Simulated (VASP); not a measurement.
TaAlMo3:

```
Ta Al Mo
1.0
     4.27170    0.00000    0.00000
     0.00000    4.27170    0.00000
     0.00000    0.00000    4.27170
Ta Al Mo
1 1 3
Direct
  0.00000 0.00000 0.00000
  0.50000 0.50000 0.50000
  0.00000 0.50000 0.50000
  0.50000 0.00000 0.50000
  0.50000 0.50000 0.00000
```

The cell was generated, and may not be a known phase.

```yaml
Program: VASP 6.6.1
Task: relaxation of cell and atoms
Functional: PBE
Potentials_or_basis: VASP PAW PBE potentials, release 64 (Ta_pv, Al, Mo_sv)
Cutoff: 600 eV
k_mesh: 4 × 4 × 4
Occupations: gaussian, width 0.1 eV
Spin: no spin polarisation
```

At the start: pressure 37.2 GPa; volume 15.59 Å³/atom.

Where does the relaxation end?

Over 5 steps the energy falls by 280.6 meV/atom and the volume is 18.38 Å³/atom (+17.9 %); space group Pm-3m (No. 221, to 0.1 Å) before and after.

The path:
```csv
step,energy change (eV),largest force (eV/Å),pressure (GPa),volume (Å³)
1,0.0000,0.0000,37.17,77.95
2,2.1874,0.0000,-25.10,126.29
3,-1.3912,0.0000,-2.50,93.42
4,-1.4027,0.0000,-0.51,92.20
5,-1.4032,0.0000,0.00,91.90
```

Final structure:
```xyz
5
Lattice="4.5128 0.0000 0.0000 0.0000 4.5128 0.0000 0.0000 0.0000 4.5128" Properties=species:S:1:pos:R:3 pbc="T T T"
Ta    0.0000    0.0000    0.0000
Al    2.2564    2.2564    2.2564
Mo    0.0000    2.2564    2.2564
Mo    2.2564    0.0000    2.2564
Mo    2.2564    2.2564    0.0000
```

Caveat: the k points lie up to 0.35 Å⁻¹ apart in the final cell, too coarse for converged energies and pressures of a metal; the volume moved by over 15 % at a fixed basis, so the end points are rough.

A run of the PBE cell relaxation behind this (5 atoms in its input) needed 2 min on one MPI rank of Intel Xeon Platinum 8488C (Sapphire Rapids). The command was `mpirun -np 1 vasp_std > vasp.out`. The host was shared, so the time is rough.
